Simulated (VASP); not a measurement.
SnO, 4 atoms in the cell. The structure is tetragonal, space group P4/nmm (No. 129). The conventional cell has a = 3.776 Å, b = 3.776 Å, c = 4.437 Å, α = 90.00°, β = 90.00°, γ = 90.00°. Sn (site symmetry 4mm) has 4 O at 2.17 Å within 2.9 Å. Within 2.9 Å of O (site symmetry -4m2) lie 4 Sn at 2.17 Å and 4 O at 2.67 Å. 

| Item | Value |
| --- | --- |
| Program | VASP 6.6.1 |
| Task | single point |
| Functional | PBEsol |
| Potentials or basis | VASP PAW PBE potentials, release 64 (Sn_d, O) |
| Cutoff | 520 eV |
| k mesh | 12 × 12 × 10 |
| Occupations | gaussian, width 0.15 eV |
| Spin | no spin polarisation |
| Dipole correction | no |
| Further INCAR settings | ALGO = Fast; EDIFF = 1e-06; NBANDS = 28 |

Potentials or basis: VASP PAW PBE potentials, release 64 (Sn_d, O).

The run is started by

```console
$ cat potpaw_PBE.64/Sn_d/POTCAR potpaw_PBE.64/O/POTCAR > POTCAR
$ mpirun -np 1 vasp_std > vasp.out
```

Hardware: 1 thread of Oxide Virtual Turin-like Processor, on a shared host.

Task: How long does it take, and how much memory?

Result: Run time: 4.2 min on 1 thread of Oxide Virtual Turin-like Processor, with other jobs on the host, peak memory 0.31 GiB. Counts: scf iterations 15, k points 168.
